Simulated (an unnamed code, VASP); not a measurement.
## Two plane-wave programs on SiPb2

```
Si Pb
1.0
     0.00000    3.49932    3.49932
     3.49932    0.00000    3.49932
     3.49932    3.49932    0.00000
Si Pb
1 2
Cartesian
  0.0000 0.0000 0.0000
  1.7497 1.7497 1.7497
  5.2490 5.2490 5.2490
```

Alike in both runs: task single point; functional PBE; k mesh 4 × 4 × 4; occupations gaussian, width 0.05 eV; no spin polarisation.

|  | VASP | unnamed code |
| --- | --- | --- |
| version | VASP 6.6.1 | unnamed code |
| potentials or method | VASP PAW PBE potentials, release 64 (Si, Pb_d) | scalar-relativistic, plane waves, PAW |
| plane-wave cutoff (eV) | 500 | 420 |
| valence electrons in the cell | 32 | 32 |

|  | VASP | unnamed code | unnamed code less VASP |
| --- | --- | --- | --- |
| gap on the k mesh at the Fermi level (eV) | none | none | - |
| pressure (GPa) | 3.3 | 3.3 | +0.02 |

A gap of «none» marks a metal or a gap that the smearing closes.

The k mesh is coarse, so the values compare programs but aren't converged. Spin-orbit coupling is off throughout.

How long it took:

|  | VASP | unnamed code |
| --- | --- | --- |
| wall time | not given | 0.87 s |
| run on | 1 core | 1 thread |
| processor | Intel Xeon 8481C | Intel Xeon Platinum 8559C (Emerald Rapids) |
| launch command | `mpirun -np 1 vasp_std > vasp.out` | `dft run input.yaml --threads 1 --pin off --max-ram 1228MiB --backend cpu --events-out ev --progress --plain --runs-dir out` |

Each time is that of a single run on a shared host, so it is rough. A run may also have computed things that aren't shown. The unnamed code was a development build.
